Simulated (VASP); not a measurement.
# Ni (Fm-3m) in VASP: further runs

The runs below take Ni through single point, with PBEsol.

Everything below comes from runs of VASP 6.6.1. Logs are shortened: lines on timing, memory, paths and dates and some standing lists are left out, and cuts for length are marked.

### Step 1. The cell of the first run

Symmetry: Fm-3m, No. 225, cubic system. Conventional cell: a = 3.459 Å, b = 3.459 Å, c = 3.459 Å, α = 90.00°, β = 90.00°, γ = 90.00°. Within 3.2 Å of Ni (site symmetry m-3m) lie 12 Ni at 2.45 Å.

### Step 2. Single point, PBEsol

INCAR

```
SYSTEM = Ni
ALGO = Normal ; EDIFF = 1E-6
ENCUT = 520 ; GGA = PS
ISIF = 2 ; ISMEAR = -1
LASPH = .TRUE. ; LCHARG = .TRUE.
LELF = .TRUE. ; LREAL = .FALSE.
LVHAR = .TRUE. ; LWAVE = .FALSE.
NBANDS = 11 ; NELM = 60
PREC = Accurate ; SIGMA = 0.1
```

KPOINTS

```
k-points
0
G
  26 26 26
  0 0 0
```

POSCAR

```
Ni
1.0
    0.0000000000      1.7296566487      1.7296566487
    1.7296566487      0.0000000000      1.7296566487
    1.7296566487      1.7296566487      0.0000000000
Ni
1
Direct
    0.0000000000      0.0000000000      0.0000000000
```

Potentials or basis: VASP PAW PBE potentials, release 64 (Ni).

Run with:

```sh
> cat potpaw_PBE.64/Ni/POTCAR > POTCAR
> mpirun -np 1 vasp_std > vasp.out
```

OUTCAR:

```text
SYSTEM = Ni
   EDIFF = 1E-6
   ENCUT = 520
   GGA = PS
   ISIF = 2
   ISMEAR = -1
   LASPH = .TRUE.
   LREAL = .FALSE.
   NELM = 60
   PREC = Accurate

 ion  position               nearest neighbor table
   1  0.000  0.000  0.000-

  LATTYP: Found a face centered cubic cell.
 ALAT       =     3.4593132974

  Lattice vectors:

 A1 = (   0.0000000000,   1.7296566487,   1.7296566487)
 A2 = (   1.7296566487,   0.0000000000,   1.7296566487)
 A3 = (   1.7296566487,   1.7296566487,   0.0000000000)

Analysis of symmetry for initial positions (statically):
=====================================================================
 Subroutine PRICEL returns:
 Original cell was already a primitive cell.

 Routine SETGRP: Setting up the symmetry group for a
 face centered cubic supercell.

 Subroutine GETGRP returns: Found 48 space group operations
 (whereof 48 operations were pure point group operations)
 out of a pool of 48 trial point group operations.

The static configuration has the point symmetry O_h .

Analysis of symmetry for dynamics (positions and initial velocities):
=====================================================================
 Subroutine PRICEL returns:
 Original cell was already a primitive cell.

 Routine SETGRP: Setting up the symmetry group for a
 face centered cubic supercell.

 Subroutine GETGRP returns: Found 48 space group operations
 (whereof 48 operations were pure point group operations)
 out of a pool of 48 trial point group operations.

The dynamic configuration has the point symmetry O_h .

 Subroutine INISYM returns: Found 48 space group operations
 (whereof 48 operations are pure point group operations),
 and found     1 'primitive' translations

----------------------------------------------------------------------------------------

                                     Primitive cell

  volume of cell :      10.3493

  direct lattice vectors                    reciprocal lattice vectors
     0.000000000  1.729656649  1.729656649    -0.289074713  0.289074713  0.289074713
     1.729656649  0.000000000  1.729656649     0.289074713 -0.289074713  0.289074713
     1.729656649  1.729656649  0.000000000     0.289074713  0.289074713 -0.289074713

  length of vectors
     2.446103891  2.446103891  2.446103891     0.500692091  0.500692091  0.500692091

  position of ions in fractional coordinates (direct lattice)
     0.000000000  0.000000000  0.000000000

  ion indices of the primitive-cell ions
   primitive index   ion index
                 1           1

----------------------------------------------------------------------------------------

 KPOINTS: k-points

Automatic generation of k-mesh.
 Grid dimensions read from file:
 generate k-points for:   26   26   26

 Generating k-lattice:

  Cartesian coordinates                     Fractional coordinates (reciprocal lattice)
    -0.011118258  0.011118258  0.011118258     0.038461538  0.000000000  0.000000000
     0.011118258 -0.011118258  0.011118258     0.000000000  0.038461538  0.000000000
     0.011118258  0.011118258 -0.011118258     0.000000000  0.000000000  0.038461538

  Length of vectors
     0.019257388  0.019257388  0.019257388

  Shift w.r.t. Gamma in fractional coordinates (k-lattice)
     0.000000000  0.000000000  0.000000000

 Subroutine IBZKPT returns following result:
 ===========================================

 Found    511 irreducible k-points:

 Following reciprocal coordinates:
            Coordinates               Weight
  0.000000  0.000000  0.000000      1.000000
  0.038462  0.000000  0.000000      8.000000
  0.076923  0.000000  0.000000      8.000000
  0.115385  0.000000  0.000000      8.000000
  0.153846  0.000000  0.000000      8.000000
  0.192308  0.000000  0.000000      8.000000
[... 16 lines left out ...]
  0.346154  0.038462  0.000000     24.000000
  0.384615  0.038462  0.000000     24.000000
 [... further k-points ...]
   k-points           NKPTS =    511   k-points in BZ     NKDIM =    511   number of bands    NBANDS=     11
   number of dos      NEDOS =    301   number of ions     NIONS =      1
   total plane-waves  NPLWV =   5832
   dimension x,y,z NGX =    18 NGY =   18 NGZ =   18
   dimension x,y,z NGXF=    36 NGYF=   36 NGZF=   36
   ions per type =               1
   NGX,Y,Z   is equivalent  to a cutoff of  12.23, 12.23, 12.23 a.u.
   NGXF,Y,Z  is equivalent  to a cutoff of  24.47, 24.47, 24.47 a.u.
 SYSTEM =  Ni
   PREC   = accura    normal or accurate (medium, high low for compatibility)
   ISTART =      0    job   : 0-new  1-cont  2-samecut
   ICHARG =      2    charge: 1-file 2-atom 10-const
   ISPIN  =      1    spin polarized calculation?
   LNONCOLLINEAR =      F non collinear calculations
   LSORBIT =      F    spin-orbit coupling
   LASPH  =      T    aspherical Exc in radial PAW
   ENCUT  =  520.0 eV  38.22 Ry    6.18 a.u.   4.55  4.55  4.55*2*pi/ulx,y,z
   NELM   =     60;   NELMIN=  2; NELMDL= -5     # of ELM steps
   EDIFF  = 0.1E-05   stopping-criterion for ELM
   LREAL  =      F    real-space projection
   EDIFFG = 0.1E-04   stopping-criterion for IOM
   NSW    =      0    number of steps for IOM
   IBRION =     -1    ionic relax: 0-MD 1-quasi-New 2-CG
   NFREE  =      0    steps in history (QN), initial steepest desc. (CG)
   ISIF   =      2    stress and relaxation
   ISYM   =      2    0-nonsym 1-usesym 2-fastsym
   POTIM  = 0.5000    time-step for ionic-motion
   TEBEG  =    0.0;   TEEND  =   0.0 temperature during run
   PSTRESS=    0.0 pullay stress
   NELECT =      10.0000    total number of electrons
   NUPDOWN=      -1.0000    fix difference up-down
   EMIN   =  10.00;   EMAX   =-10.00  energy-range for DOS
   EFERMI =   0.00;   METHOD = LEGACY
   ISMEAR =    -1;   SIGMA  =   0.10  broadening in eV -4-tet -1-fermi 0-gaus
   EFERMI_NEDOS =   21; number of points for ismear=-14 and -15
   IALGO  =     38    algorithm
   IMIX   =      4    mixing-type and parameters
     AMIX     =   0.40;   BMIX     =  1.00
     AMIX_MAG =   1.60;   BMIX_MAG =  1.00
  volume/ion in A,a.u.               =      10.35        69.84
  Fermi-wavevector in a.u.,A,eV,Ry     =   1.618471  3.058467 35.639760  2.619448
  Thomas-Fermi vector in A             =   2.712729
   LORBIT       =      0    0 simple, 1 ext, 2 COOP (PROOUT), +10 PAW based schemes
   GGA     = PS    functional components
   LHFCALC =     F    Hartree Fock is set to
   AEXX    =    0.0000 exact exchange contribution
   IVDW    =     0    specifies the selected vdW correction
   LEPSILON=     F    determine dielectric tensor
   LRPA    =     F    only Hartree local field effects (RPA)
 non-spin polarized calculation
  energy-cutoff  :      520.00
  volume of cell :       10.35
 maximum number of plane-waves:       295
   NGX =  9   NGY =  9   NGZ =  9

 number of electron      10.0000000 magnetization

 number of electron       9.9999992 magnetization

 Free energy of the ion-electron system (eV)
  ---------------------------------------------------
  ext. energy  EPLUGINS =         0.00000000
  ---------------------------------------------------
  free energy    TOTEN  =        -6.13421608 eV

  energy without entropy =       -6.04909469  energy(sigma->0) =       -6.09165539

 E-fermi :   9.7593     XC(G=0): -13.7340

 val. band max:        9.7576768278   @ k =  -0.3462   0.3846   0.1538
 cond. band min:       9.7603568287   @ k =   0.5000   0.2692   0.0385
 fundamental gap:      0.0026800009
 Fermi energy:         9.7593476500

 k-point     1 :       0.0000    0.0000    0.0000
  band No.  band energies     occupation
      1       0.4930      2.00000
      2       7.7336      2.00000
      3       7.7336      2.00000
      4       7.7336      2.00000
      5       8.9341      1.99948
      6       8.9341      1.99948
      7      33.9790      0.00000
      8      38.2642      0.00000
      9      38.2642      0.00000
     10      38.2642      0.00000
     11      41.4258      0.00000

 k-point     2 :       0.0385    0.0000    0.0000
  band No.  band energies     occupation
      1       0.5533      2.00000
      2       7.7160      2.00000
      3       7.7482      2.00000
      4       7.7482      2.00000
      5       8.9275      1.99951
      6       8.9275      1.99951
      7      33.8427      0.00000
      8      37.3106      0.00000
      9      38.1252      0.00000
     10      38.1252      0.00000
     11      41.6306      0.00000

 k-point     3 :       0.0769    0.0000    0.0000
  band No.  band energies     occupation
      1       0.7330      2.00000
      2       7.6653      2.00000
      3       7.7892      2.00000
      4       7.7892      2.00000
      5       8.9104      1.99959
      6       8.9104      1.99959
      7      33.2116      0.00000
      8      35.9602      0.00000
      9      37.7934      0.00000
     10      37.7934      0.00000
     11      42.1399      0.00000

 k-point     4 :       0.1154    0.0000    0.0000
  band No.  band energies     occupation
      1       1.0283      2.00000
      2       7.5884      2.00000
      3       7.8483      2.00000
      4       7.8483      2.00000
      5       8.8910      1.99966
      6       8.8910      1.99966
      7      31.7603      0.00000
      8      35.2557      0.00000
      9      37.3967      0.00000
     10      37.3967      0.00000
     11      42.4356      0.00000

 k-point     5 :       0.1538    0.0000    0.0000
  band No.  band energies     occupation
      1       1.4318      2.00000
      2       7.4966      2.00000
      3       7.9102      2.00000
      4       7.9102      2.00000
      5       8.8840      1.99968
      6       8.8840      1.99968
      7      29.8607      0.00000
      8      34.9302      0.00000
      9      37.0060      0.00000
     10      37.0060      0.00000
     11      42.3924      0.00000
[... 211 lines left out ...]
 k-point    21 :       0.2692    0.0385    0.0000
  band No.  band energies     occupation
      1       2.9657      2.00000
      2       7.2920      2.00000
      3       7.9462      2.00000
      4       7.9725      2.00000
      5       8.9746      1.99922
      6       9.1534      1.99534
      7      24.6175      0.00000
      8      33.7276      0.00000
      9      34.8260      0.00000
     10      37.8289      0.00000
     11      40.0264      0.00000

 k-point    22 :       0.3077    0.0385    0.0000
  band No.  band energies     occupation
      1       3.5848      2.00000
      2       7.3372      2.00000
      3       7.8911      2.00000
      4       7.9320      2.00000
      5       9.1341      1.99616
      6       9.2837      1.98295
      7      22.7407      0.00000
      8      33.3755      0.00000
      9      34.6051      0.00000
     10      37.3754      0.00000
     11      39.5507      0.00000

 k-point    23 :       0.3462    0.0385    0.0000
  band No.  band energies     occupation
      1       4.1463      2.00000
      2       7.5167      2.00000
      3       7.8257      2.00000
      4       7.8771      2.00000
      5       9.3186      1.97593
      6       9.4216      1.93399
      7      20.9670      0.00000
      8      33.0342      0.00000
      9      34.4662      0.00000
     10      36.8453      0.00000
     11      39.1574      0.00000

 k-point    24 :       0.3846    0.0385    0.0000
  band No.  band energies     occupation
      1       4.5759      2.00000
      2       7.7552      2.00000
      3       7.8198      2.00000
      4       7.8782      2.00000
      5       9.5170      1.83727
      6       9.5484      1.78367
      7      19.3324      0.00000
      8      32.7284      0.00000
      9      34.4165      0.00000
     10      36.2836      0.00000
     11      38.9077      0.00000

 [... further k-points ...]

------------------------ aborting loop because EDIFF is reached ----------------------------------------

  FORCE on cell =-STRESS in cart. coord.  units (eV):
  Direction    XX          YY          ZZ          XY          YZ          ZX
  --------------------------------------------------------------------------------------
  -------------------------------------------------------------------------------------
  Total        0.0076972      0.0076972      0.0076972      0.0000000      0.0000000      0.0000000
  in kB        1.1916158      1.1916158      1.1916158      0.0000000      0.0000000      0.0000000
  external PRESSURE =       1.1916158 kB  Pullay stress =       0.0000000 kB

 VOLUME and BASIS-vectors are now :
 -----------------------------------------------------------------------------
  energy-cutoff  :      520.00
  volume of cell :       10.35
      direct lattice vectors                 reciprocal lattice vectors
     0.000000000  1.729656649  1.729656649    -0.289074713  0.289074713  0.289074713
     1.729656649  0.000000000  1.729656649     0.289074713 -0.289074713  0.289074713
     1.729656649  1.729656649  0.000000000     0.289074713  0.289074713 -0.289074713

 POSITION                                       TOTAL-FORCE (eV/Angst)
 -----------------------------------------------------------------------------------
      0.00000      0.00000      0.00000         0.000000      0.000000      0.000000
 -----------------------------------------------------------------------------------
    total drift:                                0.000000     -0.000000      0.000000

  FREE ENERGIE OF THE ION-ELECTRON SYSTEM (eV)
  ---------------------------------------------------
  free  energy   TOTEN  =        -6.1342160840 eV

  energy  without entropy=       -6.0490946922  energy(sigma->0) =       -6.09165539
```

Run time: 25 s. Hardware: 1 thread of AMD EPYC 9R45 (Zen 5), shared host; peak memory 0.14 GiB.

What came out:

```yaml
Free_energy: -6.1342 eV
Pressure: 0.1 GPa
Band_gap_on_the_k_mesh: zero (band 5 reaches 9.92 eV, above the bottom of band 6 at 8.88 eV)
```

Caveat: the PAW data sets were made with another functional, which shifts forces and pressure a little; the run has no spin polarisation. Spin polarisation is off, so any magnetic state and its effect on volume and gap are missing.

### Step 3. Single point, PBEsol

INCAR

```
ALGO = Normal ; EDIFF = 1E-6
ENCUT = 520 ; GGA = PS
ISIF = 2 ; ISMEAR = -1
LASPH = True ; LCHARG = True
LELF = True ; LREAL = False
LVHAR = True ; LWAVE = False
NBANDS = 11 ; NELM = 80
PREC = Accurate ; SIGMA = 0.1
```

KPOINTS

```
k-points
0
Gamma
  26 26 26
```

POSCAR is that of step 2.

Potentials or basis: VASP PAW PBE potentials, release 64 (Ni).

Run with:

```sh
> cat potpaw_PBE.64/Ni/POTCAR > POTCAR
> mpirun -np 1 vasp_std > vasp.out
```

Run time: 25 s. Hardware: 1 thread of AMD EPYC 9R45 (Zen 5), shared host; peak memory 0.14 GiB.

It converged, with:

* Free energy: -6.1342 eV
* Pressure: 0.1 GPa
* Band gap on the k mesh: zero (band 5 reaches 9.92 eV, above the bottom of band 6 at 8.88 eV)

Levels at points of the mesh, in eV from the Fermi level:
| k point | band 3 | band 4 | band 5 | band 6 | band 7 | band 8 |
| --- | --- | --- | --- | --- | --- | --- |
| (0.00, 0.00, 0.00) | -2.03 | -2.03 | -0.83 | -0.83 | 24.22 | 28.50 |
| (0.50, 0.00, 0.00) | -2.07 | -0.30 | -0.03 | -0.03 | 6.38 | 22.69 |
| (0.50, 0.50, 0.00) | -0.04 | 0.16 | 0.16 | 2.57 | 9.94 | 15.40 |

Caveat: the PAW data sets were made with another functional, which shifts forces and pressure a little; the run has no spin polarisation. Spin polarisation is off, so any magnetic state and its effect on volume and gap are missing.

(Part 1 of 2 ends here.)
